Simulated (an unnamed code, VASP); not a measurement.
## K: VASP beside the unnamed code

INCAR

```
PREC = Accurate
ENCUT = 520
EDIFF = 1E-6
ISMEAR = -1
SIGMA = 0.1
LREAL = False
LASPH = True
NELM = 60
ALGO = Normal
ISIF = 2
LWAVE = False
LCHARG = False
GGA = PE
NBANDS = 16
```

Contents of KPOINTS:

```
Automatic mesh
0
Gamma
  8 8 8
```

Contents of POSCAR:

```
K
1.0
    0.0000000000      4.2258404361      4.2258404361
    4.2258404361      0.0000000000      4.2258404361
    4.2258404361      4.2258404361      0.0000000000
K
2
Direct
   -0.1250000000     -0.1250000000     -0.1250000000
    0.1250000000      0.1250000000      0.1250000000
```

Input for the unnamed code:

```yaml
crystal:
  lattice:
    - [0.0, 4.2258404361, 4.2258404361]
    - [4.2258404361, 0.0, 4.2258404361]
    - [4.2258404361, 4.2258404361, 0.0]
  atoms:
    - { symbol: K, position: [-0.125, -0.125, -0.125] }
    - { symbol: K, position: [0.125, 0.125, 0.125] }
kpoints:
  mp_grid: { grid: [8, 8, 8] }
scf:
  occupations: { method: fermi_dirac, width: 0.1 }
hamiltonian:
  xc: pbe
  pseudopotentials: { kind: all_electron, lapw: { basis_error: 0.001 } }
output:
  forces: true
  stress: true
  eigenvalues: true
  populations: true
```

Change from the starting cell: volume scaled by 0.68, LAPW.

Alike in both runs: task single point; functional PBE; k mesh 8 × 8 × 8; occupations fermi-dirac, width 0.1 eV; no spin polarisation.

|  | VASP | unnamed code |
| --- | --- | --- |
| version | VASP 6.6.1 | unnamed code |
| potentials or method | VASP PAW PBE potentials, release 64 (K_sv), cutoff 520 eV | all-electron LAPW, scalar-relativistic |

|  | VASP | unnamed code | unnamed code less VASP |
| --- | --- | --- | --- |
| pressure (GPa) | 0.9 | 0.9 | +0.01 |

The unnamed code ran all-electron here, and VASP with PAW potentials.

Time and hardware:

|  | VASP | unnamed code |
| --- | --- | --- |
| wall time | not given | 5.2 s |
| run on | 1 core | 1 thread |
| processor | AMD EPYC 9R45 (Zen 5) | Arm Neoverse V1 |
| launch command | `mpirun -np 1 vasp_std > vasp.out` | `dft run input.yaml --threads 1 --pin off --max-ram 2048MiB --backend cpu --events-out ev --progress --plain --runs-dir out` |

Each run was timed once on a shared host, so it is rough. A time includes anything else that the run computed. The unnamed code was a development build.
